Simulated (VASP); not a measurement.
Set up this calculation in VASP 6.6.1, as the native input.

| Item | Value |
| --- | --- |
| Task | electric field gradients |
| Functional | PBE |
| Potentials or basis | VASP PAW PBE potentials, release 64 (Na_pv) |
| Cutoff | 520 eV |
| k mesh | 13 × 13 × 13 |
| Occupations | fermi-dirac, width 0.08 eV |
| Spin | no spin polarisation |
| Dipole correction | no |
| Further INCAR settings | ALGO = Normal; EDIFF = 1e-08; NBANDS = 10 |

The structure of Na lies in POSCAR:

```
Na
1.0
   -2.0618797838      2.0618797838      2.0618797838
    2.0618797838     -2.0618797838      2.0618797838
    2.0618797838      2.0618797838     -2.0618797838
Na
1
Direct
    0.0000000000      0.0000000000      0.0000000000
```

This cell differs from its parent crystal: volume scaled by 0.95.

The input as run:

INCAR

```
SYSTEM = Na
PREC = Accurate
ENCUT = 520
EDIFF = 1E-8
ISMEAR = -1
SIGMA = 0.08
LREAL = .FALSE.
LASPH = .TRUE.
NELM = 100
ALGO = Normal
ISIF = 2
LWAVE = .FALSE.
LCHARG = .FALSE.
GGA = PE
LEFG = .TRUE.
NBANDS = 10
```

KPOINTS

```
Automatic mesh
0
G
  13 13 13
  0 0 0
```

Potentials or basis: VASP PAW PBE potentials, release 64 (Na_pv).

Run with:

```bash
$ cat potpaw_PBE.64/Na_pv/POTCAR > POTCAR
$ mpirun -np 1 vasp_std > vasp.out
```

Results of the run:

| Quantity | Value |
| --- | --- |
| Pressure | 0.5 GPa |

Caveat: without QUAD_EFG the Cq values of the log hold for a quadrupole moment of 1 mb, not for the nuclei.

Run time: 8.8 s on 1 thread of Intel(R) Xeon(R) 6975P-C (Granite Rapids), on a shared host, peak memory 0.16 GiB.
